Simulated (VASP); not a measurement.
# TePb (rocksalt type) (Fm-3m) in VASP: a series of runs

Runs on TePb (rocksalt type). Level: PBE. Tasks: relaxation of cell and atoms, single point.

Everything below comes from runs of VASP 6.6.1. Logs are shortened: lines on timing, memory, paths and dates and some standing lists are left out, and cuts for length are marked.

### 1 The cell of the first run

The structure is cubic, space group Fm-3m (No. 225). The conventional cell has a = 6.171 Å, b = 6.171 Å, c = 6.171 Å, α = 90.00°, β = 90.00°, γ = 90.00°. Within 4.1 Å of Pb (site symmetry m-3m) lie 6 Te at 3.09 Å. Te (site symmetry m-3m) has 6 Pb at 3.09 Å within 4.1 Å.

### 2 Relaxation of cell and atoms, PBE

File INCAR:

```
ALGO = Normal
EDIFF = 1E-7
EDIFFG = -0.02
ENCUT = 500
GGA = PE
GGA_COMPAT = F
IBRION = 2
ISIF = 3
ISMEAR = -1
LASPH = T
LCHARG = F
LREAL = F
LWAVE = F
NELM = 120
NELMIN = 4
NSW = 60
PREC = Accurate
SIGMA = 0.02
```

File KPOINTS:

```
k-points
0
Gamma
  9 9 9
```

File POSCAR:

```
TePb
1.0
    0.0000000000      3.0853790180      3.0853790180
    3.0853790180      0.0000000000      3.0853790180
    3.0853790180      3.0853790180      0.0000000000
Pb Te
1 1
Direct
    0.0000000000      0.0000000000      0.0000000000
    0.5000000000      0.5000000000      0.5000000000
```

Potentials or basis: VASP PAW PBE potentials, release 64 (Pb_d, Te).

On the command line:

```
cat potpaw_PBE.64/Pb_d/POTCAR potpaw_PBE.64/Te/POTCAR > POTCAR
mpirun -np 1 vasp_std > vasp.out
```

OUTCAR:

```text
EDIFF = 1E-7
   EDIFFG = -0.02
   ENCUT = 500
   GGA = PE
   IBRION = 2
   ISIF = 3
   ISMEAR = -1
   LASPH = T
   LREAL = F
   NELM = 120
   NELMIN = 4
   NSW = 60
   PREC = Accurate

 ion  position               nearest neighbor table
   1  0.000  0.000  0.000-   2 3.09   2 3.09   2 3.09   2 3.09   2 3.09   2 3.09
   2  0.500  0.500  0.500-   1 3.09   1 3.09   1 3.09   1 3.09   1 3.09   1 3.09

  LATTYP: Found a face centered cubic cell.
 ALAT       =     6.1707580360

  Lattice vectors:

 A1 = (   0.0000000000,   3.0853790180,   3.0853790180)
 A2 = (   3.0853790180,   0.0000000000,   3.0853790180)
 A3 = (   3.0853790180,   3.0853790180,   0.0000000000)

Analysis of symmetry for initial positions (statically):
=====================================================================
 Subroutine PRICEL returns:
 Original cell was already a primitive cell.

 Routine SETGRP: Setting up the symmetry group for a
 face centered cubic supercell.

 Subroutine GETGRP returns: Found 48 space group operations
 (whereof 48 operations were pure point group operations)
 out of a pool of 48 trial point group operations.

The static configuration has the point symmetry O_h .

Analysis of symmetry for dynamics (positions and initial velocities):
=====================================================================
 Subroutine PRICEL returns:
 Original cell was already a primitive cell.

 Routine SETGRP: Setting up the symmetry group for a
 face centered cubic supercell.

 Subroutine GETGRP returns: Found 48 space group operations
 (whereof 48 operations were pure point group operations)
 out of a pool of 48 trial point group operations.

The dynamic configuration has the point symmetry O_h .

 Subroutine INISYM returns: Found 48 space group operations
 (whereof 48 operations are pure point group operations),
 and found     1 'primitive' translations

----------------------------------------------------------------------------------------

                                     Primitive cell

  volume of cell :      58.7429

  direct lattice vectors                    reciprocal lattice vectors
     0.000000000  3.085379018  3.085379018    -0.162054645  0.162054645  0.162054645
     3.085379018  0.000000000  3.085379018     0.162054645 -0.162054645  0.162054645
     3.085379018  3.085379018  0.000000000     0.162054645  0.162054645 -0.162054645

  length of vectors
     4.363384852  4.363384852  4.363384852     0.280686878  0.280686878  0.280686878

  position of ions in fractional coordinates (direct lattice)
     0.000000000  0.000000000  0.000000000
     0.500000000  0.500000000  0.500000000
[... 93 lines left out ...]
   EFERMI_NEDOS =   21; number of points for ismear=-14 and -15
   IALGO  =     38    algorithm
   IMIX   =      4    mixing-type and parameters
     AMIX     =   0.40;   BMIX     =  1.00
     AMIX_MAG =   1.60;   BMIX_MAG =  1.00
  volume/ion in A,a.u.               =      29.37       198.21
  Fermi-wavevector in a.u.,A,eV,Ry     =   1.143141  2.160222 17.779691  1.306770
  Thomas-Fermi vector in A             =   2.279837
   LORBIT       =      0    0 simple, 1 ext, 2 COOP (PROOUT), +10 PAW based schemes
   GGA     = PE    functional components
   LHFCALC =     F    Hartree Fock is set to
   AEXX    =    0.0000 exact exchange contribution
   IVDW    =     0    specifies the selected vdW correction
   LEPSILON=     F    determine dielectric tensor
   LRPA    =     F    only Hartree local field effects (RPA)
 conjugate gradient relaxation of ions
 non-spin polarized calculation
  energy-cutoff  :      500.00
  volume of cell :       58.74
 maximum number of plane-waves:      1516
   NGX = 15   NGY = 15   NGZ = 15

--------------------------------------- Ionic step        1  -------------------------------------------

 number of electron      19.9999994 magnetization

 Free energy of the ion-electron system (eV)
  ---------------------------------------------------
  ext. energy  EPLUGINS =         0.00000000
  ---------------------------------------------------
  free energy    TOTEN  =        -7.17167271 eV

  energy without entropy =       -7.17167271  energy(sigma->0) =       -7.17167271

------------------------ aborting loop because EDIFF is reached ----------------------------------------

  FORCE on cell =-STRESS in cart. coord.  units (eV):
  Direction    XX          YY          ZZ          XY          YZ          ZX
  --------------------------------------------------------------------------------------
  -------------------------------------------------------------------------------------
  Total        4.0336935      4.0336935      4.0336935     -0.0000000      0.0000000     -0.0000000
  in kB      110.0165238    110.0165238    110.0165238     -0.0000000      0.0000000     -0.0000000
  external PRESSURE =     110.0165238 kB  Pullay stress =       0.0000000 kB
[... 23 lines left out ...]
--------------------------------------- Ionic step        2  -------------------------------------------

 number of electron      19.9999992 magnetization

 E-fermi :   4.2926     XC(G=0):  -8.6835

 val. band max:        3.8985269782   @ k =   0.4444   0.0000   0.0000
 cond. band min:       4.9919447297   @ k =   0.4444   0.0000   0.0000
 fundamental gap:      1.0934177515
 Fermi energy:         4.2925884044

 k-point     1 :       0.0000    0.0000    0.0000
  band No.  band energies     occupation
      1     -12.6180      2.00000
      2     -12.6180      2.00000
      3     -12.6177      2.00000
      4     -12.6177      2.00000
      5     -12.6177      2.00000
      6      -7.0198      2.00000
      7      -1.9835      2.00000
      8       3.0921      2.00000
      9       3.0921      2.00000
     10       3.0921      2.00000
     11       7.8345      0.00000
     12       7.8345      0.00000
     13       7.8345      0.00000
     14      10.0343      0.00000
[... 426 lines left out ...]
--------------------------------------- Ionic step        3  -------------------------------------------

 number of electron      20.0000000 magnetization

 Free energy of the ion-electron system (eV)
  ---------------------------------------------------
  ext. energy  EPLUGINS =         0.00000000
  ---------------------------------------------------
  free energy    TOTEN  =        -7.52182152 eV

  energy without entropy =       -7.52182152  energy(sigma->0) =       -7.52182152

 E-fermi :   5.3840     XC(G=0):  -9.0873

 val. band max:        4.9593174657   @ k =   0.4444   0.0000   0.0000
 cond. band min:       5.9440479033   @ k =   0.4444   0.0000   0.0000
 fundamental gap:      0.9847304376
 Fermi energy:         5.3840278723

 k-point     1 :       0.0000    0.0000    0.0000
  band No.  band energies     occupation
      1     -11.6275      2.00000
      2     -11.6275      2.00000
      3     -11.6217      2.00000
      4     -11.6217      2.00000
      5     -11.6217      2.00000
      6      -6.6111      2.00000
      7      -0.6887      2.00000
      8       3.8550      2.00000
      9       3.8550      2.00000
     10       3.8550      2.00000
     11       9.0455      0.00000
     12       9.0455      0.00000
     13       9.0455      0.00000
     14      10.9278      0.00000
[... 420 lines left out ...]
  FREE ENERGIE OF THE ION-ELECTRON SYSTEM (eV)
  ---------------------------------------------------
  free  energy   TOTEN  =        -7.5218215152 eV

  energy  without entropy=       -7.5218215152  energy(sigma->0) =       -7.52182152

 reached required accuracy - stopping structural energy minimisation
```

OSZICAR:

```text
N       E                     dE             d eps       ncg     rms          rms(c)
DAV:   1     0.153703886721E+03    0.15370E+03   -0.92207E+03   980   0.137E+03
DAV:   2     0.356559292724E+01   -0.15014E+03   -0.14691E+03  1004   0.342E+02
DAV:   3    -0.699117220978E+01   -0.10557E+02   -0.10518E+02  1346   0.978E+01
[... 34 lines left out ...]
DAV:   6    -0.752183098083E+01   -0.56878E-04   -0.25506E-04  1316   0.224E-01    0.284E-02
DAV:   7    -0.752182093017E+01    0.10051E-04   -0.37015E-05  1016   0.603E-02    0.464E-03
DAV:   8    -0.752182122414E+01   -0.29397E-06   -0.11458E-06  1142   0.126E-02    0.301E-03
DAV:   9    -0.752182147205E+01   -0.24791E-06   -0.58194E-07  1052   0.812E-03    0.169E-03
DAV:  10    -0.752182151523E+01   -0.43178E-07   -0.39927E-08   712   0.241E-03
   3 F= -.75218215E+01 E0= -.75218215E+01  d E =-.350149E+00
```

CONTCAR:

```text
TePb
   1.00000000000000
    -0.0000000000000000    3.2826847445964438    3.2826847445964438
     3.2826847445964438   -0.0000000000000000    3.2826847445964438
     3.2826847445964438    3.2826847445964438   -0.0000000000000000
  Pb              Te
     1     1
Direct
     0.0000000000000000    0.0000000000000000    0.0000000000000000
     0.5000000000000000    0.5000000000000000    0.5000000000000000

  0.00000000E+00  0.00000000E+00  0.00000000E+00
  0.00000000E+00  0.00000000E+00  0.00000000E+00
```

Wall time 2 min (1 thread of Intel Xeon 8481C, shared host); peak memory 0.2 GiB.

Results:

```yaml
Free_energy: -7.5218 eV
Relaxed_volume: 35.37 Å³/atom
Relaxed_cell: a = 4.642 Å, b = 4.642 Å, c = 4.642 Å, α = 60.00°, β = 60.00°, γ = 60.00°
Space_group_after_relaxing_to_0.1_Å: Fm-3m (No. 225)
Energy_gained_by_relaxing: 175.1 meV/atom
Ionic_steps: 3
Pressure_after_relaxing: 0.1 GPa
```

The path:
```
step  energy change (eV)  largest force (eV/Å)  pressure (GPa)  volume (Å³)
   1              0.0000                0.0000           11.00        58.74
   2             -0.2846                0.0000           -2.87        77.61
   3             -0.3501                0.0000            0.06        70.75
```

Final structure:
```cif
data_structure
_symmetry_space_group_name_H-M 'P 1'
_symmetry_Int_Tables_number 1
_cell_length_a 4.6424
_cell_length_b 4.6424
_cell_length_c 4.6424
_cell_angle_alpha 60.000
_cell_angle_beta 60.000
_cell_angle_gamma 60.000
_cell_volume 70.75
loop_
_atom_site_label
_atom_site_type_symbol
_atom_site_fract_x
_atom_site_fract_y
_atom_site_fract_z
_atom_site_occupancy
Pb1 Pb 0.00000 0.00000 0.00000 1
Te1 Te 0.50000 0.50000 0.50000 1
```

Levels at points of the mesh, in eV from the Fermi level:
```csv
k point,band 7,band 8,band 9,band 10,band 11,band 12,band 13,band 14
"(0.00, 0.00, 0.00)",-6.07,-1.53,-1.53,-1.53,3.66,3.66,3.66,5.54
```

Caveat: this odd mesh misses L, so gap, dielectric constants and Born charges aren't listed; the volume moved by over 15 % at a fixed basis, so the end points are rough; spin-orbit coupling is left out, which moves the levels of the heavy elements.

### 3 Single point, PBE

This run uses another cell than the first one, of 35.40 Å³/atom.

File INCAR:

```
SYSTEM = TePb
PREC = Accurate
ENCUT = 500
EDIFF = 1E-6
ISMEAR = -1
SIGMA = 0.02
LREAL = .False.
LASPH = .True.
NELM = 120
ALGO = Normal
ISIF = 2
LWAVE = .False.
LCHARG = .False.
GGA = PE
NBANDS = 17
GGA_COMPAT = .False.
```

File KPOINTS:

```
Automatic mesh
0
Gamma
  9 9 9
  0 0 0
```

File POSCAR:

```
TePb
1.0
    0.0000000000      3.2835709897      3.2835709897
    3.2835709897      0.0000000000      3.2835709897
    3.2835709897      3.2835709897      0.0000000000
Pb Te
1 1
Direct
    0.0000000000      0.0000000000      0.0000000000
    0.5000000000      0.5000000000      0.5000000000
```

Potentials or basis: VASP PAW PBE potentials, release 64 (Pb_d, Te).

On the command line:

```
cat potpaw_PBE.64/Pb_d/POTCAR potpaw_PBE.64/Te/POTCAR > POTCAR
mpirun -np 1 vasp_std > vasp.out
```

It took 56 s on 1 thread of AMD EPYC (Zen 3), shared host; peak memory 0.19 GiB.

Results (log left out):

| Property | Result |
| --- | --- |
| Free energy | -7.5233 eV |
| Pressure | 0.0 GPa |

Levels at points of the mesh, in eV from the Fermi level:
```tsv
k point	band 6	band 7	band 8	band 9	band 10	band 11	band 12	band 13	band 14	band 15
(0.00, 0.00, 0.00)	-12.04	-6.13	-1.58	-1.58	-1.58	3.61	3.61	3.61	5.49	5.49
```

Caveat: this odd mesh misses L, so gap, dielectric constants and Born charges aren't listed; spin-orbit coupling is left out, which moves the levels of the heavy elements.
